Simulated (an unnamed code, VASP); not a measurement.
## AgBr: VASP beside the unnamed code

The input POSCAR:

```
AgBr
1.0
    4.0921162106      0.0000000000      0.0414619171
    0.0000000000      4.0919047452      0.0000000000
   -0.0576709922      0.0000000000      5.7835259946
Ag Br
2 2
Direct
    0.7499714259      0.7500000000      0.7499778862
    0.2500285741      0.2500000000      0.2500221138
    0.2499845032      0.2500000000      0.7500035515
    0.7500154968      0.7500000000      0.2499964485
```

File INCAR.step1:

```
PREC     = Accurate       # precision mode
ENCUT    = 400            # plane-wave cutoff, eV
EDIFF    = 1E-5           # SCF threshold, eV
ISMEAR   = 0              # smearing method
SIGMA    = 0.01           # smearing width, eV
LREAL    = False          # projectors in reciprocal space
LASPH    = True           # aspherical terms in the spheres
NELM     = 120            # most SCF steps
ALGO     = Normal         # electronic algorithm
ISIF     = 2              # what is computed and relaxed
LWAVE    = True           # write WAVECAR
LCHARG   = False          # write CHGCAR
GGA      = PE             # functional
NBANDS   = 26             # bands
GGA_COMPAT= False        
KPAR     = 4
```

Contents of INCAR.step2:

```
PREC     = Accurate       # precision mode
ENCUT    = 400            # plane-wave cutoff, eV
EDIFF    = 1E-6           # SCF threshold, eV
ISMEAR   = 0              # smearing method
SIGMA    = 0.01           # smearing width, eV
LREAL    = False          # projectors in reciprocal space
LASPH    = True           # aspherical terms in the spheres
NELM     = 120            # most SCF steps
ALGO     = Normal         # electronic algorithm
ISIF     = 2              # what is computed and relaxed
LWAVE    = False          # write WAVECAR
LCHARG   = False          # write CHGCAR
GGA      = PE             # functional
LHFCALC  = True           # exact exchange
HFSCREEN = 0.2079         # screening, 1/A
PRECFOCK = Normal       
ISTART   = 1            
NBANDS   = 26             # bands
GGA_COMPAT= False        
KPAR     = 4
```

Contents of KPOINTS:

```
Automatic mesh
0
Gamma
  4 4 4
```

Input for the unnamed code:

```yaml
crystal:
  lattice:
    - [4.0921162106, 0.0, 0.0414619171]
    - [0.0, 4.0919047452, 0.0]
    - [-0.0576709922, 0.0, 5.7835259946]
  atoms:
    - { symbol: Ag, position: [0.7499714259, 0.75, 0.7499778862] }
    - { symbol: Ag, position: [0.2500285741, 0.25, 0.2500221138] }
    - { symbol: Br, position: [0.2499845032, 0.25, 0.7500035515] }
    - { symbol: Br, position: [0.7500154968, 0.75, 0.2499964485] }
kpoints:
  mp_grid: { grid: [4, 4, 4] }
  band_path:
    path:
      - [0.0, 0.0, 0.0]
      - [0.5000257513, 0.4999742487, 0.0001134483]
      - [0.5000257513, 0.4999742487, 0.5001134419]
      - [0.5000257513, 0.0, 0.5001134419]
      - [0.2497264873, 0.0, 1.0000566463]
      - [0.7503250153, 0.0, 0.0001702375]
      - [0.7503250153, 0.2497007655, 0.0001702375]
      - [0.2497264873, 0.2497007655, 1.0000566463]
    npoints: 1
hamiltonian:
  xc: hse06
scf:
  occupations: { method: fixed }
  n_extra_bands: 5
output:
  forces: true
  stress: true
  eigenvalues: true
  write_density: true
  write_potential: true
  elf: true
  volumetric_format: npy
```

Alike in both runs: task single point; functional HSE06; k mesh 4 × 4 × 4; no spin polarisation.

|  | VASP | unnamed code |
| --- | --- | --- |
| version | VASP 6.6.1 | unnamed code |
| potentials or method | VASP PAW PBE potentials, release 64 (Ag, Br) | plane waves, PAW |
| plane-wave cutoff (eV) | 400 | 420 |
| occupations | gaussian, width 0.01 eV | fixed |
| valence electrons in the cell | 36 | 52 |

|  | VASP | unnamed code | unnamed code less VASP |
| --- | --- | --- | --- |
| gap on the k mesh at the Fermi level (eV) | 2.01 | 2.03 | +0.024 |
| pressure (GPa) | 0.7 | 1.0 | +0.30 |
| traceless stress, the component that is largest in VASP (GPa) | -0.12 | -0.12 | +0.002 |

VASP's potentials hold 36 valence electrons a cell and the unnamed code's 52, so a difference there can come from the potentials and not from the codes. The unnamed code's warnings: stress exchange threshold loose, stress scf threshold loose.

Time and hardware:

- unnamed code: 252 s of wall time on 2 threads of an Arm Neoverse N1, started by `dft run input.yaml --threads 2 --pin off --max-ram 2211MiB --backend cpu --events-out ev --progress --plain --runs-dir out`.

Each run was timed once on a host shared with other jobs, which can slow it. A run may also have computed things that aren't shown. The unnamed code was a development build. These times show the scale of the cost.
